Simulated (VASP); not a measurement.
KCl, 2 atoms in the cell. Symmetry: Cmmm, No. 65, orthorhombic system. The conventional cell has a = 5.284 Å, b = 5.383 Å, c = 3.771 Å, α = 90.00°, β = 90.00°, γ = 90.00°. K (site symmetry mmm) has 8 Cl at 3.25 to 3.29 Å and 6 K at 3.77 Å within 4.3 Å. Within 4.3 Å of Cl (site symmetry mmm) lie 8 K at 3.25 to 3.29 Å and 6 Cl at 3.77 Å.  This cell differs from its parent crystal: shear xy strain +1.9%.

| Item | Value |
| --- | --- |
| Program | VASP 6.6.1 |
| Task | single point |
| Functional | r2SCAN |
| Potentials or basis | VASP PAW PBE potentials, release 64 (K_sv, Cl) |
| Cutoff | 520 eV |
| k mesh | 8 × 8 × 8 |
| Occupations | gaussian, width 0.01 eV |
| Spin | no spin polarisation |
| Dipole correction | no |
| Further INCAR settings | ALGO = Normal; EDIFF = 1e-06; NBANDS = 15 |

Potentials or basis: VASP PAW PBE potentials, release 64 (K_sv, Cl).

The run is started by

```console
$ cat potpaw_PBE.64/K_sv/POTCAR potpaw_PBE.64/Cl/POTCAR > POTCAR
$ cp INCAR.step1 INCAR
$ mpirun -np 1 vasp_std > vasp.out
$ cp INCAR.step2 INCAR
$ mpirun -np 1 vasp_std > vasp.out
```

Hardware: 1 thread of Intel(R) Xeon(R) Platinum 8259CL CPU @ 2.50GHz (Skylake/Cascade Lake), with other jobs on the host.

Problem. How long does it take, and how much memory?

Solution. Run time: 3.5 min on 1 thread of Intel(R) Xeon(R) Platinum 8259CL CPU @ 2.50GHz (Skylake/Cascade Lake), on a shared host, peak memory 0.22 GiB. Counts: k points 105.
